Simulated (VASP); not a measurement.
# PaH2 (I4/mmm) in VASP: relaxation of shape and atoms at fixed volume with PBE

Aim: the relaxation of shape and atoms at fixed volume of PaH2 with PBE.

Program: VASP 6.6.1. These are calculated values, not measurements. Logs are shortened: lines on timing, memory, paths and dates and some standing lists are left out, and cuts for length are marked.

## (1) The cell of the first run

Symmetry: I4/mmm, No. 139, tetragonal system. Conventional cell: a = 4.033 Å, b = 4.033 Å, c = 4.125 Å, α = 90.00°, β = 90.00°, γ = 90.00°. Within 3.0 Å of Pa (site symmetry 4/mmm) lie 8 H at 2.26 Å. H (site symmetry -4m2) has 2 H at 2.06 Å and 4 Pa at 2.26 Å within 2.7 Å.

## (2) Relaxation of shape and atoms at fixed volume, PBE, collinear spin

INCAR reads:

```
PREC = Accurate
ENCUT = 600
EDIFF = 1E-6
ISMEAR = 0
SIGMA = 0.05
LREAL = F
LASPH = T
NELM = 150
ALGO = Normal
ISIF = 4
LWAVE = F
LCHARG = F
ISPIN = 2
MAGMOM = 0.05 0 0
LORBIT = 11
LMAXMIX = 6
GGA = PE
IBRION = 2
NSW = 60
EDIFFG = -0.01
```

KPOINTS reads:

```
Automatic mesh
0
Gamma
  12 12 12
```

POSCAR reads:

```
PaH2
1.0
   -2.0163744012      2.0163744012      2.0624526305
    2.0163744012     -2.0163744012      2.0624526305
    2.0163744012      2.0163744012     -2.0624526305
Pa H
1 2
Direct
    0.0000000000      0.0000000000      0.0000000000
    0.7500000000      0.2500000000      0.5000000000
    0.2500000000      0.7500000000      0.5000000000
```

Potentials or basis: VASP PAW PBE potentials, release 64 (Pa, H).

Run with:

```console
$ cat potpaw_PBE.64/Pa/POTCAR potpaw_PBE.64/H/POTCAR > POTCAR
$ mpirun -np 1 vasp_std > vasp.out
```

OUTCAR:

```text
PREC = Accurate
   ENCUT = 600
   EDIFF = 1E-6
   ISMEAR = 0
   LREAL = F
   LASPH = T
   NELM = 150
   ISIF = 4
   ISPIN = 2
   LORBIT = 11
   GGA = PE
   IBRION = 2
   NSW = 60
   EDIFFG = -0.01

 ion  position               nearest neighbor table
   1  0.000  0.000  0.000-   2 2.26   3 2.26   2 2.26   3 2.26   2 2.26   3 2.26   2 2.26   3 2.26

   2  0.750  0.250  0.500-   1 2.26   1 2.26   1 2.26   1 2.26
   3  0.250  0.750  0.500-   1 2.26   1 2.26   1 2.26   1 2.26

  LATTYP: Found a body centered tetragonal cell.
 ALAT       =     4.0327488024
 C/A-ratio  =     1.0228520206

  Lattice vectors:

 A1 = (  -2.0163744012,   2.0163744012,   2.0624526305)
 A2 = (   2.0163744012,  -2.0163744012,   2.0624526305)
 A3 = (   2.0163744012,   2.0163744012,  -2.0624526305)

Analysis of symmetry for initial positions (statically):
=====================================================================
 Subroutine PRICEL returns:
 Original cell was already a primitive cell.

 Routine SETGRP: Setting up the symmetry group for a
 body centered tetragonal supercell.

 Subroutine GETGRP returns: Found 16 space group operations
 (whereof 16 operations were pure point group operations)
 out of a pool of 16 trial point group operations.

The static configuration has the point symmetry D_4h.

Analysis of symmetry for dynamics (positions and initial velocities):
=====================================================================
 Subroutine PRICEL returns:
 Original cell was already a primitive cell.

 Routine SETGRP: Setting up the symmetry group for a
 body centered tetragonal supercell.

 Subroutine GETGRP returns: Found 16 space group operations
 (whereof 16 operations were pure point group operations)
 out of a pool of 16 trial point group operations.

The dynamic configuration has the point symmetry D_4h.

Analysis of structural, dynamic, and magnetic symmetry:
=====================================================================
 Subroutine PRICEL returns:
 Original cell was already a primitive cell.

 Routine SETGRP: Setting up the symmetry group for a
 body centered tetragonal supercell.

 Subroutine GETGRP returns: Found 16 space group operations
 (whereof 16 operations were pure point group operations)
 out of a pool of 16 trial point group operations.

The overall configuration has the point symmetry D_4h.

 Subroutine INISYM returns: Found 16 space group operations
 (whereof 16 operations are pure point group operations),
 and found     1 'primitive' translations

----------------------------------------------------------------------------------------

                                     Primitive cell

  volume of cell :      33.5418

  direct lattice vectors                    reciprocal lattice vectors
    -2.016374401  2.016374401  2.062452631     0.000000000  0.247969821  0.242429810
     2.016374401 -2.016374401  2.062452631     0.247969821  0.000000000  0.242429810
     2.016374401  2.016374401 -2.062452631     0.247969821  0.247969821  0.000000000

  length of vectors
     3.519267297  3.519267297  3.519267297     0.346787032  0.346787032  0.350682284

  position of ions in fractional coordinates (direct lattice)
     0.000000000  0.000000000  0.000000000
     0.750000000  0.250000000  0.500000000
     0.250000000  0.750000000  0.500000000

  ion indices of the primitive-cell ions
   primitive index   ion index
                 1           1
                 2           2
                 3           3

----------------------------------------------------------------------------------------

[... 116 lines left out ...]
  ext. energy  EPLUGINS =         0.00000000
  ---------------------------------------------------
  free energy    TOTEN  =       -17.00192460 eV

  energy without entropy =      -16.99856050  energy(sigma->0) =      -17.00024255

------------------------ aborting loop because EDIFF is reached ----------------------------------------

  FORCE on cell =-STRESS in cart. coord.  units (eV):
  Direction    XX          YY          ZZ          XY          YZ          ZX
  --------------------------------------------------------------------------------------
  -------------------------------------------------------------------------------------
  Total       -0.0150733     -0.0150733      0.0450509      0.0000000      0.0000000     -0.0000000
  in kB       -0.7199998     -0.7199998      2.1519286      0.0000000      0.0000000     -0.0000000
  external PRESSURE =       0.2373096 kB  Pullay stress =       0.0000000 kB

 VOLUME and BASIS-vectors are now :
 -----------------------------------------------------------------------------
  energy-cutoff  :      600.00
  volume of cell :       33.54
      direct lattice vectors                 reciprocal lattice vectors
    -2.016374401  2.016374401  2.062452631     0.000000000  0.247969821  0.242429810
     2.016374401 -2.016374401  2.062452631     0.247969821  0.000000000  0.242429810
     2.016374401  2.016374401 -2.062452631     0.247969821  0.247969821  0.000000000

 POSITION                                       TOTAL-FORCE (eV/Angst)
 -----------------------------------------------------------------------------------
      0.00000      0.00000      0.00000        -0.000000     -0.000000      0.000000
      0.00000      2.01637      1.03123        -0.000000      0.000000     -0.000000
      2.01637      0.00000      1.03123         0.000000     -0.000000     -0.000000
 -----------------------------------------------------------------------------------
    total drift:                               -0.000000     -0.000000      0.000000

  FREE ENERGIE OF THE ION-ELECTRON SYSTEM (eV)
  ---------------------------------------------------
  free  energy   TOTEN  =       -17.0019245963 eV

  energy  without entropy=      -16.9985604954  energy(sigma->0) =      -17.00024255

--------------------------------------- Ionic step        2  -------------------------------------------

 number of electron      15.0000000 magnetization      -0.0000167

 Free energy of the ion-electron system (eV)
  ---------------------------------------------------
  ext. energy  EPLUGINS =         0.00000000
  ---------------------------------------------------
  free energy    TOTEN  =       -17.00195646 eV

  energy without entropy =      -16.99856488  energy(sigma->0) =      -17.00026067

 E-fermi :   9.9716     XC(G=0): -11.4468

 val. band max:        9.9671992239   @ k =  -0.3333   0.2500   0.0000
 cond. band min:       9.9721693855   @ k =   0.5000   0.5000  -0.0000
 fundamental gap:      0.0049701616
 Fermi energy:         9.9716103037

 spin component 1

 k-point     1 :       0.0000    0.0000    0.0000
  band No.  band energies     occupation
      1     -32.2831      1.00000
      2      -7.8730      1.00000
      3      -7.8730      1.00000
      4      -7.7231      1.00000
      5       1.3255      1.00000
      6       6.5613      1.00000
      7       9.9128      0.95181
      8       9.9128      0.95181
      9      10.4992      0.00000
     10      10.4992      0.00000
     11      11.2005      0.00000
[... 310 lines left out ...]
  band No.  band energies     occupation
      1     -32.1431      1.00000
      2      -9.4794      1.00000
      3      -8.4347      1.00000
      4      -7.9823      1.00000
      5       3.8408      1.00000
      6       6.1122      1.00000
      7       8.8684      1.00000
      8       9.9096      0.96017
      9      10.4148      0.00000
     10      10.6643      0.00000
     11      10.8904      0.00000

 [... further k-points ...]

 spin component 2

 k-point     1 :       0.0000    0.0000    0.0000
  band No.  band energies     occupation
      1     -32.2831      1.00000
      2      -7.8730      1.00000
      3      -7.8730      1.00000
      4      -7.7231      1.00000
      5       1.3255      1.00000
      6       6.5613      1.00000
      7       9.9128      0.95188
      8       9.9128      0.95188
      9      10.4992      0.00000
     10      10.4992      0.00000
     11      11.2006      0.00000
[... 310 lines left out ...]
  band No.  band energies     occupation
      1     -32.1431      1.00000
      2      -9.4794      1.00000
      3      -8.4347      1.00000
      4      -7.9824      1.00000
      5       3.8408      1.00000
      6       6.1122      1.00000
      7       8.8684      1.00000
      8       9.9096      0.96021
      9      10.4147      0.00000
     10      10.6643      0.00000
     11      10.8904      0.00000

 [... further k-points ...]
[... 5 lines left out ...]
  --------------------------------------------------------------------------------------
  -------------------------------------------------------------------------------------
  Total       -0.0015959     -0.0015959      0.0389204      0.0000000     -0.0000000      0.0000000
  in kB       -0.0762306     -0.0762306      1.8590952      0.0000000     -0.0000000      0.0000000
  external PRESSURE =       0.5688780 kB  Pullay stress =       0.0000000 kB

 VOLUME and BASIS-vectors are now :
 -----------------------------------------------------------------------------
  energy-cutoff  :      600.00
  volume of cell :       33.54
      direct lattice vectors                 reciprocal lattice vectors
    -2.015724766  2.015724766  2.063782234     0.000000000  0.248049738  0.242273624
     2.015724766 -2.015724766  2.063782234     0.248049738  0.000000000  0.242273624
     2.015724766  2.015724766 -2.063782234     0.248049738  0.248049738  0.000000000

 POSITION                                       TOTAL-FORCE (eV/Angst)
 -----------------------------------------------------------------------------------
      0.00000      4.03145      0.00000         0.000000     -0.000000      0.000000
      0.00000      2.01572      1.03189         0.000000     -0.000000     -0.000000
      2.01572      0.00000      1.03189        -0.000000      0.000000      0.000000
 -----------------------------------------------------------------------------------
    total drift:                                0.000000      0.000000     -0.000000

  FREE ENERGIE OF THE ION-ELECTRON SYSTEM (eV)
  ---------------------------------------------------
  free  energy   TOTEN  =       -17.0019564602 eV

  energy  without entropy=      -16.9985648838  energy(sigma->0) =      -17.00026067

 reached required accuracy - stopping structural energy minimisation

 total charge

# of ion       s       p       d       f       tot
--------------------------------------------------
    1        2.164   5.909   1.376   1.248  10.697
    2        0.559   0.016   0.000   0.000   0.575
    3        0.559   0.016   0.000   0.000   0.575
--------------------------------------------------
tot          3.281   5.942   1.376   1.248  11.847

 magnetization (x)

# of ion       s       p       d       f       tot
--------------------------------------------------
    1       -0.000  -0.000  -0.000  -0.000  -0.000
    2        0.000  -0.000   0.000   0.000   0.000
    3        0.000  -0.000   0.000   0.000   0.000
--------------------------------------------------
tot         -0.000  -0.000  -0.000  -0.000  -0.000
```

It took 1.8 min on 1 thread of Intel Xeon 6975P-C (Granite Rapids), shared host; peak memory 0.31 GiB.

Results:

| Property | Result |
| --- | --- |
| Free energy | -17.0020 eV |
| Energy gained by relaxing | 0.0 meV/atom |
| Ionic steps | 2 |
| Pressure after relaxing | 0.1 GPa |
| Net moment | 0.00 μB per cell |
| Valence electrons inside the program's atomic spheres | Pa 10.70; H 0.57 |

Stress tensor (GPa, compression positive):
```
-0.01  0.00  0.00
 0.00 -0.01  0.00
 0.00  0.00  0.19
```

Final structure:
```cif
data_structure
_symmetry_space_group_name_H-M 'P 1'
_symmetry_Int_Tables_number 1
_cell_length_a 3.5193
_cell_length_b 3.5193
_cell_length_c 3.5193
_cell_angle_alpha 110.114
_cell_angle_beta 110.114
_cell_angle_gamma 108.194
_cell_volume 33.54
loop_
_atom_site_label
_atom_site_type_symbol
_atom_site_fract_x
_atom_site_fract_y
_atom_site_fract_z
_atom_site_occupancy
Pa1 Pa 0.00000 0.00000 0.00000 1
H1 H 0.75000 0.25000 0.50000 1
H2 H 0.25000 0.75000 0.50000 1
```

Levels at points of the mesh, in eV from the Fermi level:
Spin up:
```csv
k point,band 4,band 5,band 6,band 7,band 8,band 9,band 10,band 11
"(0.00, 0.00, 0.00)",-17.69,-8.65,-3.41,-0.06,-0.06,0.53,0.53,1.23
"(0.50, 0.00, 0.00)",-17.80,-7.04,-3.19,-1.14,0.27,0.59,0.90,1.12
"(0.50, 0.50, 0.00)",-17.91,-4.98,-3.50,-3.14,0.00,0.60,0.95,1.01
"(0.50, 0.50, 0.50)",-19.06,-7.86,-2.97,-1.90,0.21,0.53,0.53,1.43
```
Spin down:
```tsv
k point	band 6	band 7	band 8	band 9	band 10	band 11
(0.00, 0.00, 0.00)	-3.41	-0.06	-0.06	0.53	0.53	1.23
(0.50, 0.00, 0.00)	-3.19	-1.14	0.27	0.59	0.90	1.12
(0.50, 0.50, 0.00)	-3.50	-3.14	0.00	0.60	0.95	1.01
(0.50, 0.50, 0.50)	-2.97	-1.90	0.21	0.53	0.53	1.43
```

Caveat: spin-orbit coupling is left out, which moves the levels of the heavy elements.
